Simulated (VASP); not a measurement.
WSe2, 6 atoms in the cell. The typed cell holds 6 atoms: a = 3.279 Å, b = 3.279 Å, c = 14.046 Å, α = 86.10°, β = 87.21°, γ = 60.00°.  This cell differs from its parent crystal: the part above a cut slid along it.

- Program: VASP 6.6.1
- Task: single point
- Functional: PBE
- Dispersion: D3(BJ)
- Potentials or basis: VASP PAW PBE potentials, release 64 (W_sv, Se)
- Cutoff: 520 eV
- k mesh: 9 × 9 × 2
- Occupations: gaussian, width 0.05 eV
- Spin: no spin polarisation
- Dipole correction: no
- Further INCAR settings: ALGO = Normal; EDIFF = 1e-06; NBANDS = 35

Potentials or basis: VASP PAW PBE potentials, release 64 (W_sv, Se).

The run is started by

```sh
$ cat potpaw_PBE.64/W_sv/POTCAR potpaw_PBE.64/Se/POTCAR > POTCAR
$ mpirun -np 1 vasp_std > vasp.out
```

Hardware: 1 thread of Intel(R) Xeon(R) Platinum 8488C (Sapphire Rapids), on a shared host.

Problem. How long does it take, and how much memory?

Solution. Run time: 4.8 min on 1 thread of Intel(R) Xeon(R) Platinum 8488C (Sapphire Rapids), with other jobs on the host, peak memory 0.45 GiB. Counts: scf iterations 15, k points 82.
